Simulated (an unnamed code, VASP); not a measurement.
Two plane-wave programs on HfO2

```
CELL_PARAMETERS angstrom
3.23213 0.00000 0.00000
-1.61606 2.79910 0.00000
0.00000 0.00000 29.27600
ATOMIC_POSITIONS crystal
Hf 0.00000 0.00000 0.30742
O 0.33333 0.66667 0.34020
O 0.66667 0.33333 0.27464
```

Alike in both runs: task single point; functional HSE06; k mesh 6 × 6 × 1; no spin polarisation.

```csv
,VASP,unnamed code
version,VASP 6.6.1,unnamed code
potentials or method,"VASP PAW PBE potentials, release 64 (Hf_pv, O)","plane waves, PAW"
plane-wave cutoff (eV),520,420
occupations,"gaussian, width 0.01 eV",fixed
valence electrons in the cell,22,38
```

```tsv
	VASP	unnamed code	unnamed code less VASP
gap on the k mesh at the Fermi level (eV)	6.55	6.61	+0.053
rms of the force components (eV/Å)	0.162	0.046	-0.1168
```

Atom by atom the forces differ by 0.117 eV/Å (rms over components). One of these differences is far larger than is usual between the two programs; its cause wasn't traced. VASP's potentials hold 22 valence electrons a cell and the unnamed code's 38, so a difference there can come from the potentials and not from the codes. The unnamed code's warnings: stress exchange threshold loose, stress scf threshold loose, xc potential rough in thin density.

Spin-orbit coupling is off throughout.

Time and hardware:

- unnamed code: 73 s of wall time on 1 NVIDIA H100 GPU, with 2 threads of an AMD EPYC 7R13 (Zen 3).

Each time is that of a single run on a shared host, so it is rough. A run may also have computed things that aren't shown. The unnamed code was a development build.
